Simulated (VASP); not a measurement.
**Cd2Te: single point with PBE**

Crystal: Cd2Te.

```xyz
3
Lattice="2.2049 1.2730 5.2622 -2.2049 1.2730 5.2622 0.0000 -2.5460 5.2622" Properties=species:S:1:pos:R:3 pbc="T T T"
Cd    0.0000    0.0000    3.5163
Cd    0.0000    0.0000   12.2704
Te    0.0000    0.0000    0.0000
```

The cell was generated, and may not be a known phase.

```
Program                : VASP 6.6.1
Task                   : single point
Functional             : PBE
Potentials or basis    : VASP PAW PBE potentials, release 64 (Cd, Te)
Cutoff                 : 500 eV
k mesh                 : 6 × 6 × 6
Occupations            : gaussian, width 0.2 eV
Spin                   : no spin polarisation
Dipole correction      : no
Further INCAR settings : ALGO = Normal; EDIFF = 1e-06; NBANDS = 22
```

```json
{
 "Pressure": "0.0 GPa",
 "Largest force": "0.032 eV/Å",
 "Band gap on the k mesh": "zero (bands 15 and 16 overlap by 1.72 eV)"
}
```

Forces in eV/Å, atoms in the order of the input:
```
Cd   0.000  0.000 -0.032
Cd   0.000  0.000  0.032
Te   0.000  0.000  0.000
```

Levels at points of the mesh, in eV from the Fermi level:
```tsv
k point	band 12	band 13	band 14	band 15	band 16	band 17	band 18	band 19
(0.00, 0.00, 0.00)	-3.98	-3.51	-0.91	-0.91	2.13	3.25	3.35	3.35
(0.50, 0.00, 0.00)	-5.15	-2.97	-2.64	-1.62	1.76	2.21	2.40	3.42
(0.50, 0.50, 0.00)	-5.13	-3.58	-2.21	-2.05	1.17	1.53	4.76	5.17
(0.50, 0.50, 0.50)	-6.47	-1.15	-1.15	0.44	1.10	4.54	4.54	5.46
```

It took 3.6 min on 1 thread of Intel(R) Xeon(R) Processor (Emerald Rapids), on a shared host, peak memory 0.34 GiB.

Caveat: spin-orbit coupling is left out, which moves the levels of the heavy elements.
